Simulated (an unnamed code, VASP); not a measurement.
**Al3BN2: VASP beside the unnamed code**

```
CELL_PARAMETERS angstrom
2.58809 -4.55289 0.00000
2.58809 4.55289 0.00000
-0.52013 0.00000 5.26030
ATOMIC_POSITIONS crystal
Al 0.39512 0.39512 0.72983
Al 0.60488 0.60488 0.27017
Al 0.60431 0.00433 0.75298
Al 0.39569 0.99567 0.24702
Al 0.00433 0.60431 0.75298
Al 0.99567 0.39569 0.24702
B 0.97502 0.97502 0.65125
B 0.02498 0.02498 0.34875
N 0.66660 0.33340 0.50000
N 0.65994 0.34006 0.00000
N 0.34006 0.65994 0.00000
N 0.33340 0.66660 0.50000
```

Change from the starting cell: the structure that the rattled cell fell into.

Alike in both runs: task single point; functional PBE; k mesh 4 × 4 × 4; occupations gaussian, width 0.1 eV; no spin polarisation.

```csv
,VASP,unnamed code
version,VASP 6.6.1,unnamed code
potentials or method,"VASP PAW PBE potentials, release 64 (Al, B, N)","scalar-relativistic, plane waves, PAW"
plane-wave cutoff (eV),520,420
valence electrons in the cell,44,44
```

VASP gave:

* gap on the k mesh at the Fermi level (eV): none
* pressure (GPa): -0.2
* traceless stress, the component that is largest in VASP (GPa): 0.84
* rms of the force components (eV/Å): 0.100

**Question.** What did the unnamed code give for the same quantities?

**Answer.** gap on the k mesh at the Fermi level (eV): none; pressure (GPa): -0.1; traceless stress, the component that is largest in VASP (GPa): 0.84; rms of the force components (eV/Å): 0.099.

Atom by atom the forces differ by 0.004 eV/Å (rms over components). A gap of «none» marks a metal or a gap that the smearing closes. The functional is the same, so the differences come from potentials, cutoffs and numerics.

Time and hardware:

|  | VASP | unnamed code |
| --- | --- | --- |
| wall time | not given | 10 s |
| run on | 1 core | 1 thread |
| processor | Intel Xeon Platinum 8488C (Sapphire Rapids) | Intel Xeon at 2.7 GHz |
| launch command | `mpirun -np 1 vasp_std > vasp.out` | `dft run input.yaml --threads 1 --pin off --max-ram 2560MiB --backend cpu --events-out ev --progress --plain --runs-dir out` |

Each run was timed once on a host shared with other jobs, which can slow it. A time includes anything else that the run computed. The unnamed code was a development build.
